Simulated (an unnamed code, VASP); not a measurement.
Two plane-wave programs on ZnS

Contents of INCAR:

```
SYSTEM = ZnS
PREC = Accurate
ENCUT = 520
EDIFF = 1E-7
ISMEAR = 0
SIGMA = 0.05
LREAL = .FALSE.
LASPH = .TRUE.
NELM = 60
ALGO = Normal
ISIF = 2
LWAVE = .FALSE.
LCHARG = .FALSE.
GGA = PE
NBANDS = 46
```

KPOINTS

```
Automatic mesh
0
G
  9 9 4
  0 0 0
```

The input POSCAR:

```
ZnS
1.0
    3.8804807699      0.0000000000      0.0000000000
   -1.9402403849      3.3605949256      0.0000000000
    0.0000000000      0.0000000000     12.7005218577
Zn S
4 4
Direct
    0.0000000000      0.0000000000      0.0000492057
    0.0000000000      0.0000000000      0.5000492057
    0.3333333333      0.6666666667      0.2500242903
    0.6666666667      0.3333333333      0.7500242903
    0.0000000000      0.0000000000      0.1872905901
    0.0000000000      0.0000000000      0.6872905901
    0.3333333333      0.6666666667      0.4376359138
    0.6666666667      0.3333333333      0.9376359138
```

Input for the unnamed code:

```yaml
crystal:
  lattice:
    - [3.8804807699, 0.0, 0.0]
    - [-1.9402403849, 3.3605949256, 0.0]
    - [0.0, 0.0, 12.7005218577]
  atoms:
    - { symbol: Zn, position: [0.0, 0.0, 4.92057e-05] }
    - { symbol: Zn, position: [0.0, 0.0, 0.5000492057] }
    - { symbol: Zn, position: [0.3333333333, 0.6666666667, 0.2500242903] }
    - { symbol: Zn, position: [0.6666666667, 0.3333333333, 0.7500242903] }
    - { symbol: S, position: [0.0, 0.0, 0.1872905901] }
    - { symbol: S, position: [0.0, 0.0, 0.6872905901] }
    - { symbol: S, position: [0.3333333333, 0.6666666667, 0.4376359138] }
    - { symbol: S, position: [0.6666666667, 0.3333333333, 0.9376359138] }
basis:
  ecutwfc: 520.0
kpoints:
  mp_grid: { grid: [9, 9, 4] }
hamiltonian:
  xc: pbe
scf:
  occupations: { method: gaussian, width: 0.05 }
output:
  forces: true
  stress: true
  eigenvalues: true
```

Alike in both runs: task single point; functional PBE; k mesh 9 × 9 × 4; occupations gaussian, width 0.05 eV; no spin polarisation.

|  | VASP | unnamed code |
| --- | --- | --- |
| version | VASP 6.6.1 | unnamed code |
| potentials or method | VASP PAW PBE potentials, release 64 (Zn, S) | scalar-relativistic, plane waves, PAW |
| plane-wave cutoff (eV) | 520 | 520 |
| valence electrons in the cell | 72 | 72 |

```csv
,VASP,unnamed code,unnamed code less VASP
gap on the k mesh at the Fermi level (eV),1.94,1.94,-0.001
least direct gap on the mesh (eV),1.94,1.94,-0.001
pressure (GPa),-1.6,-1.7,-0.13
```

The functional is the same, so the differences come from potentials, cutoffs and numerics.

Time and hardware:

|  | unnamed code | VASP |
| --- | --- | --- |
| wall time | 13 s | not given |
| run on | 2 threads | 1 core |
| processor | Arm Neoverse V2 | AMD EPYC 7R32 (Zen 2) |
| launch command | `dft run input.yaml --threads 2 --pin off --max-ram 4096MiB --backend cpu --events-out ev --progress --plain --runs-dir out` | `mpirun -np 1 vasp_std > vasp.out` |

Each run was timed once on a shared host, so it is rough. A run may also have computed things that aren't shown. The unnamed code was a development build. These times show the scale of the cost.
